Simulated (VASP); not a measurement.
Runs of VASP 6.6.1 on CoO. The structure is tetragonal, space group I4/mmm (No. 139). Conventional cell: a = 3.016 Å, b = 3.016 Å, c = 4.214 Å, α = 90.00°, β = 90.00°, γ = 90.00°. Co (site symmetry 4/mmm) has 6 O at 2.11 to 2.13 Å within 2.8 Å. Within 2.8 Å of O (site symmetry 4/mmm) lie 6 Co at 2.11 to 2.13 Å. 

```tsv
task	level	potentials or basis	fixed moment (μB)	cell	k mesh	cutoff (eV)	gap on the mesh (eV)	pressure (GPa)	moment (μB)
single point	PBEsol	VASP PAW PBE potentials, release 64 (Co_sv, O)	0.5	as given	10 × 10 × 10	700	-	-27.2	0.50
single point	PBEsol	VASP PAW PBE potentials, release 64 (Co_sv, O)	3.0	as given	10 × 10 × 10	700	-	(a)	3.00
single point	PBEsol	VASP PAW PBE potentials, release 64 (Co_sv, O)	-	as given	12 × 12 × 12	700	none	(b)	2.94
relaxation of cell and atoms	PBEsol	VASP PAW PBE potentials, release 64 (Co, O)	-	relaxed	12 × 12 × 12	600	none	0.0	2.64
single point	PBE	VASP PAW PBE potentials, release 64 (Co_sv, O)	-	as given	12 × 12 × 12	700	none	-1.0	2.91
single point	PBEsol	VASP PAW PBE potentials, release 64 (Co_sv, O)	1.5	as given	10 × 10 × 10	700	-	(c)	1.50
single point	PBE	VASP PAW PBE potentials, release 64 (Co_sv, O)	-	as given	7 × 7 × 7	700	none	-1.3	2.88
```

Alike in all rows: spin collinear, ferromagnetic start; smearing fermi-dirac 0.05 eV.

Problem. Fill in the values left out.

Solution. (a) -9.7; (b) -10.1; (c) -22.0.

Caveats: some runs use coarse meshes; a cell with one magnetic atom can't hold antiferromagnetic order, which such compounds often take; the PAW data sets were made with another functional, which shifts forces and pressure a little (at least some runs); the cell stands under tension (at least some runs); semilocal functionals often make such compounds metallic where correlation or magnetic order opens a gap, which also shifts bond lengths (at least some runs); the total moment is fixed, so each spin has its own Fermi level and the state may be an excited one (at least some runs).

A gap of «none» marks levels without a gap at the run's occupations.

The runs don't all hold the same shells in valence.

Wall-clock times with 2 atoms in the input: PBEsol cell relaxation, 1.9 min; PBEsol single point (4 runs), 92 s to 4.8 min each; PBE single point (2 runs), 71 s to 15 min each. They ran on one MPI rank of various AMD EPYC and Intel Xeon processors. Launch command: `mpirun -np 1 vasp_std > vasp.out`. This isn't a like-for-like benchmark. The hosts were shared, so the times are rough.
